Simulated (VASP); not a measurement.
Input of a VASP 6.6.1 run:

Contents of INCAR:

```
ALGO     = Normal         # electronic algorithm
DIPOL    = 0.5 0.5 0.298
EDIFF    = 1E-6           # SCF threshold, eV
ENCUT    = 520            # plane-wave cutoff, eV
IDIPOL   = 3            
ISIF     = 2              # what is computed and relaxed
ISMEAR   = 0              # smearing method
LASPH    = T              # aspherical terms in the spheres
LCHARG   = F              # write CHGCAR
LDIPOL   = T            
LREAL    = F              # projectors in reciprocal space
LWAVE    = F              # write WAVECAR
NBANDS   = 21             # bands
NELM     = 60             # most SCF steps
PREC     = Accurate       # precision mode
SIGMA    = 0.01           # smearing width, eV
```

KPOINTS

```
k-points
0
Gamma
  12 12 1
```

Contents of POSCAR:

```
RuBr2
1.0
    3.7442279224      0.0000000000      0.0000000000
   -1.8721139612      3.2425964984      0.0000000000
    0.0000000000      0.0000000000     30.2001116944
Ru Br
1 2
Direct
    0.0000000000      0.0000000000      0.2980121428
    0.3333333333      0.6666666667      0.3423956968
    0.6666666667      0.3333333333      0.2536285889
```

Potentials or basis: VASP PAW LDA potentials, release 64 (Ru_pv, Br).

Command:

```console
$ cat potpaw_LDA.64/Ru_pv/POTCAR potpaw_LDA.64/Br/POTCAR > POTCAR
$ mpirun -np 1 vasp_std > vasp.out
```

Task: Estimate the band gap on the k mesh.

Result: 0.95 eV.

Task: What does it give for the largest force?

Result: 0.855 eV/Å.

Forces on the atoms (eV/Å):
```
Ru   0.000  0.000  0.000
Br   0.000  0.000 -0.855
Br   0.000  0.000  0.855
```

The LDA single point behind this (3 atoms in its input) needed 5.2 min of wall time on one MPI rank of virtual AMD Turin. The host was shared with other jobs.
